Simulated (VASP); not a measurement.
# SiBr5 (P6/mmm) in VASP: single point with PBE

Aim: the single point of SiBr5 with PBE.

Everything below comes from runs of VASP 6.6.1. Logs are shortened: lines on timing, memory, paths and dates and some standing lists are left out, and cuts for length are marked.

## 1. The cell of the first run

The structure is hexagonal, space group P6/mmm (No. 191). Conventional cell: a = 5.563 Å, b = 5.563 Å, c = 8.062 Å, α = 90.00°, β = 90.00°, γ = 120.00°. Within 4.2 Å of Si (site symmetry 6/mmm) lie 6 Br at 3.21 Å. Br (site symmetry -6m2) has 9 Br at 3.21 to 4.34 Å and 3 Si at 3.21 Å within 4.4 Å. Within 3.7 Å of Br (site symmetry mmm) lie 4 Br at 2.78 Å.

The cell was generated, and may not be a known phase.

## 2. Single point, PBE

Input file INCAR:

```
SYSTEM = SiBr5
PREC = Accurate
ENCUT = 500
EDIFF = 1E-6
ISMEAR = 0
SIGMA = 0.2
LREAL = .FALSE.
LASPH = .TRUE.
NELM = 120
ALGO = Normal
ISIF = 2
LWAVE = .FALSE.
LCHARG = .FALSE.
GGA = PE
NBANDS = 28
GGA_COMPAT = .FALSE.
```

Input file KPOINTS:

```
Automatic mesh
0
G
  3 3 3
  0 0 0
```

Input file POSCAR:

```
SiBr5
1.0
    5.5626397077      0.0000000000      0.0000000000
   -2.7813198538      4.8173872989      0.0000000000
    0.0000000000      0.0000000000      8.0620474361
Si Br
1 5
Direct
    0.0000000000      0.0000000000      0.0000000000
    0.3333333333      0.6666666667      0.0000000000
    0.6666666667      0.3333333333      0.0000000000
    0.5000000000      0.0000000000      0.5000000000
    0.5000000000      0.5000000000      0.5000000000
    0.0000000000      0.5000000000      0.5000000000
```

Potentials or basis: VASP PAW PBE potentials, release 64 (Si, Br).

Run with:

```sh
$ cat potpaw_PBE.64/Si/POTCAR potpaw_PBE.64/Br/POTCAR > POTCAR
$ mpirun -np 1 vasp_std > vasp.out
```

OUTCAR:

```text
SYSTEM = SiBr5
   PREC = Accurate
   ENCUT = 500
   EDIFF = 1E-6
   ISMEAR = 0
   LREAL = .FALSE.
   LASPH = .TRUE.
   NELM = 120
   ISIF = 2
   GGA = PE

 ion  position               nearest neighbor table
   1  0.000  0.000  0.000-
   2  0.333  0.667  0.000-
   3  0.667  0.333  0.000-
   4  0.500  0.000  0.500-   5 2.78   5 2.78   6 2.78   6 2.78
   5  0.500  0.500  0.500-   4 2.78   4 2.78   6 2.78   6 2.78
   6  0.000  0.500  0.500-   4 2.78   4 2.78   5 2.78   5 2.78

  LATTYP: Found a hexagonal cell.
 ALAT       =     5.5626397077
 C/A-ratio  =     1.4493204413

  Lattice vectors:

 A1 = (   5.5626397077,   0.0000000000,   0.0000000000)
 A2 = (  -2.7813198538,   4.8173872989,   0.0000000000)
 A3 = (   0.0000000000,   0.0000000000,   8.0620474361)

Analysis of symmetry for initial positions (statically):
=====================================================================
 Subroutine PRICEL returns:
 Original cell was already a primitive cell.

 Routine SETGRP: Setting up the symmetry group for a
 hexagonal supercell.

 Subroutine GETGRP returns: Found 24 space group operations
 (whereof 24 operations were pure point group operations)
 out of a pool of 24 trial point group operations.

The static configuration has the point symmetry D_6h.

Analysis of symmetry for dynamics (positions and initial velocities):
=====================================================================
 Subroutine PRICEL returns:
 Original cell was already a primitive cell.

 Routine SETGRP: Setting up the symmetry group for a
 hexagonal supercell.

 Subroutine GETGRP returns: Found 24 space group operations
 (whereof 24 operations were pure point group operations)
 out of a pool of 24 trial point group operations.

The dynamic configuration has the point symmetry D_6h.

 Subroutine INISYM returns: Found 24 space group operations
 (whereof 24 operations are pure point group operations),
 and found     1 'primitive' translations

----------------------------------------------------------------------------------------

                                     Primitive cell

  volume of cell :     216.0418

  direct lattice vectors                    reciprocal lattice vectors
     5.562639708  0.000000000  0.000000000     0.179770766  0.103790700  0.000000000
    -2.781319854  4.817387299  0.000000000     0.000000000  0.207581400  0.000000000
     0.000000000  0.000000000  8.062047436     0.000000000  0.000000000  0.124037970

  length of vectors
     5.562639708  5.562639708  8.062047436     0.207581400  0.207581400  0.124037970

  position of ions in fractional coordinates (direct lattice)
     0.000000000  0.000000000  0.000000000
     0.333333333  0.666666667  0.000000000
     0.666666667  0.333333333  0.000000000
     0.500000000  0.000000000  0.500000000
     0.500000000  0.500000000  0.500000000
     0.000000000  0.500000000  0.500000000

  ion indices of the primitive-cell ions
   primitive index   ion index
                 1           1
                 2           2
                 3           3
                 4           4
                 5           5
                 6           6

----------------------------------------------------------------------------------------

 KPOINTS: Automatic mesh

Automatic generation of k-mesh.
 Grid dimensions read from file:
 generate k-points for:    3    3    3

 Generating k-lattice:

  Cartesian coordinates                     Fractional coordinates (reciprocal lattice)
     0.059923589  0.034596900  0.000000000     0.333333333  0.000000000  0.000000000
     0.000000000  0.069193800  0.000000000     0.000000000  0.333333333  0.000000000
     0.000000000  0.000000000  0.041345990     0.000000000  0.000000000  0.333333333

  Length of vectors
     0.069193800  0.069193800  0.041345990

  Shift w.r.t. Gamma in fractional coordinates (k-lattice)
     0.000000000  0.000000000  0.000000000

 Subroutine IBZKPT returns following result:
 ===========================================

 Found      6 irreducible k-points:

 Following reciprocal coordinates:
            Coordinates               Weight
  0.000000  0.000000  0.000000      1.000000
  0.333333 -0.000000  0.000000      6.000000
  0.333333  0.333333  0.000000      2.000000
  0.000000  0.000000  0.333333      2.000000
  0.333333 -0.000000  0.333333     12.000000
  0.333333  0.333333  0.333333      4.000000
   k-points           NKPTS =      6   k-points in BZ     NKDIM =      6   number of bands    NBANDS=     28
   number of dos      NEDOS =    301   number of ions     NIONS =      6
   total plane-waves  NPLWV = 105840
   dimension x,y,z NGX =    42 NGY =   42 NGZ =   60
   dimension x,y,z NGXF=    84 NGYF=   84 NGZF=  120
   ions per type =               1   5
   NGX,Y,Z   is equivalent  to a cutoff of  12.55, 12.55, 12.37 a.u.
   NGXF,Y,Z  is equivalent  to a cutoff of  25.10, 25.10, 24.74 a.u.
 SYSTEM =  SiBr5
   PREC   = accura    normal or accurate (medium, high low for compatibility)
   ISTART =      0    job   : 0-new  1-cont  2-samecut
   ICHARG =      2    charge: 1-file 2-atom 10-const
   ISPIN  =      1    spin polarized calculation?
   LNONCOLLINEAR =      F non collinear calculations
   LSORBIT =      F    spin-orbit coupling
   LASPH  =      T    aspherical Exc in radial PAW
   ENCUT  =  500.0 eV  36.75 Ry    6.06 a.u.  10.14 10.14 14.70*2*pi/ulx,y,z
   NELM   =    120;   NELMIN=  2; NELMDL= -5     # of ELM steps
   EDIFF  = 0.1E-05   stopping-criterion for ELM
   LREAL  =      F    real-space projection
   EDIFFG = 0.1E-04   stopping-criterion for IOM
   NSW    =      0    number of steps for IOM
   IBRION =     -1    ionic relax: 0-MD 1-quasi-New 2-CG
   NFREE  =      0    steps in history (QN), initial steepest desc. (CG)
   ISIF   =      2    stress and relaxation
   ISYM   =      2    0-nonsym 1-usesym 2-fastsym
   POTIM  = 0.5000    time-step for ionic-motion
   TEBEG  =    0.0;   TEEND  =   0.0 temperature during run
   PSTRESS=    0.0 pullay stress
   NELECT =      39.0000    total number of electrons
   NUPDOWN=      -1.0000    fix difference up-down
   EMIN   =  10.00;   EMAX   =-10.00  energy-range for DOS
   EFERMI =   0.00;   METHOD = LEGACY
   ISMEAR =     0;   SIGMA  =   0.20  broadening in eV -4-tet -1-fermi 0-gaus
   EFERMI_NEDOS =   21; number of points for ismear=-14 and -15
   IALGO  =     38    algorithm
   IMIX   =      4    mixing-type and parameters
     AMIX     =   0.40;   BMIX     =  1.00
     AMIX_MAG =   1.60;   BMIX_MAG =  1.00
  volume/ion in A,a.u.               =      36.01       242.99
  Fermi-wavevector in a.u.,A,eV,Ry     =   0.925232  1.748434 11.647313  0.856053
  Thomas-Fermi vector in A             =   2.051063
   LORBIT       =      0    0 simple, 1 ext, 2 COOP (PROOUT), +10 PAW based schemes
   GGA     = PE    functional components
   LHFCALC =     F    Hartree Fock is set to
   AEXX    =    0.0000 exact exchange contribution
   IVDW    =     0    specifies the selected vdW correction
   LEPSILON=     F    determine dielectric tensor
   LRPA    =     F    only Hartree local field effects (RPA)
 non-spin polarized calculation
 Gauss-broadening in eV      SIGMA  =   0.20
  energy-cutoff  :      500.00
  volume of cell :      216.04
 maximum number of plane-waves:      5517
 NGX is ok and might be reduce to    42

 number of electron      38.9999997 magnetization

 Free energy of the ion-electron system (eV)
  ---------------------------------------------------
  ext. energy  EPLUGINS =         0.00000000
  ---------------------------------------------------
  free energy    TOTEN  =       -10.93419692 eV

  energy without entropy =      -10.82540465  energy(sigma->0) =      -10.87980078

 E-fermi :   0.0407     XC(G=0):  -7.4866

 val. band max:       -0.1126196745   @ k =   0.3333  -0.0000   0.0000
 cond. band min:       0.0632635083   @ k =   0.3333   0.3333   0.0000
 fundamental gap:      0.1758831827
 Fermi energy:         0.0407366529

 k-point     1 :       0.0000    0.0000    0.0000
  band No.  band energies     occupation
      1     -15.7165      2.00000
      2     -14.3562      2.00000
      3     -13.2098      2.00000
      4     -13.1451      2.00000
      5     -13.1451      2.00000
      6      -6.5702      2.00000
[... 20 lines left out ...]
     27       7.2268      0.00000
     28       7.2268      0.00000

 k-point     2 :       0.3333   -0.0000    0.0000
  band No.  band energies     occupation
      1     -15.3169      2.00000
      2     -14.1228      2.00000
      3     -13.9240      2.00000
      4     -13.4712      2.00000
      5     -13.1872      2.00000
      6      -7.0387      2.00000
[... 20 lines left out ...]
     27       7.4088      0.00000
     28       7.5527      0.00000

 k-point     3 :       0.3333    0.3333    0.0000
  band No.  band energies     occupation
      1     -14.6908      2.00000
      2     -14.6908      2.00000
      3     -13.8025      2.00000
      4     -13.8025      2.00000
      5     -13.2366      2.00000
      6      -7.3309      2.00000
[... 20 lines left out ...]
     27       7.1307      0.00000
     28       7.6811      0.00000

 k-point     4 :       0.0000    0.0000    0.3333
  band No.  band energies     occupation
      1     -15.7155      2.00000
      2     -14.3582      2.00000
      3     -13.2097      2.00000
      4     -13.1451      2.00000
      5     -13.1451      2.00000
      6      -6.5721      2.00000
[... 20 lines left out ...]
     27       7.3029      0.00000
     28       7.6081      0.00000

 k-point     5 :       0.3333   -0.0000    0.3333
  band No.  band energies     occupation
      1     -15.3159      2.00000
      2     -14.1247      2.00000
      3     -13.9226      2.00000
      4     -13.4729      2.00000
      5     -13.1872      2.00000
      6      -7.0389      2.00000
[... 20 lines left out ...]
     27       7.4027      0.00000
     28       7.4557      0.00000

 k-point     6 :       0.3333    0.3333    0.3333
  band No.  band energies     occupation
      1     -14.6897      2.00000
      2     -14.6897      2.00000
      3     -13.8042      2.00000
      4     -13.8042      2.00000
      5     -13.2365      2.00000
      6      -7.3315      2.00000
[... 20 lines left out ...]
     27       7.0922      0.00000
     28       7.8754      0.00000

------------------------ aborting loop because EDIFF is reached ----------------------------------------

  FORCE on cell =-STRESS in cart. coord.  units (eV):
  Direction    XX          YY          ZZ          XY          YZ          ZX
  --------------------------------------------------------------------------------------
  -------------------------------------------------------------------------------------
  Total        0.0400134      0.0400134      0.2628029      0.0000000     -0.0000000      0.0000000
  in kB        0.2967413      0.2967413      1.9489601      0.0000000     -0.0000000      0.0000000
  external PRESSURE =       0.8474809 kB  Pullay stress =       0.0000000 kB

 VOLUME and BASIS-vectors are now :
 -----------------------------------------------------------------------------
  energy-cutoff  :      500.00
  volume of cell :      216.04
      direct lattice vectors                 reciprocal lattice vectors
     5.562639708  0.000000000  0.000000000     0.179770766  0.103790700  0.000000000
    -2.781319854  4.817387299  0.000000000     0.000000000  0.207581400  0.000000000
     0.000000000  0.000000000  8.062047436     0.000000000  0.000000000  0.124037970

 POSITION                                       TOTAL-FORCE (eV/Angst)
 -----------------------------------------------------------------------------------
      0.00000      0.00000      0.00000         0.000000      0.000000      0.000000
     -0.00000      3.21159      0.00000        -0.000000      0.000000      0.000000
      2.78132      1.60580      0.00000         0.000000     -0.000000      0.000000
      2.78132      0.00000      4.03102         0.000000      0.000000      0.000000
      1.39066      2.40869      4.03102         0.000000      0.000000      0.000000
     -1.39066      2.40869      4.03102         0.000000      0.000000      0.000000
 -----------------------------------------------------------------------------------
    total drift:                               -0.000000     -0.000000      0.000000

  FREE ENERGIE OF THE ION-ELECTRON SYSTEM (eV)
  ---------------------------------------------------
  free  energy   TOTEN  =       -10.9341969187 eV

  energy  without entropy=      -10.8254046506  energy(sigma->0) =      -10.87980078
```

It took 53 s on 1 thread of Intel Xeon 8481C, shared host; peak memory 0.3 GiB.

What came out:

- Free energy: -10.9342 eV
- Pressure: 0.1 GPa
- Band gap on the k mesh: zero (an odd number of electrons rules out a gap without spin polarisation)

Caveat: the k points lie up to 0.43 Å⁻¹ apart, too coarse for converged energies and pressures of a metal; this functional lacks dispersion, which binds layers or chains, so the pressure and a relaxed spacing across them are unreliable; an odd number of electrons without spin polarisation forces a metal; a magnetic or distorted state may lie lower.

The gap in the log of VASP goes by the Fermi energy; the results here count the filled bands.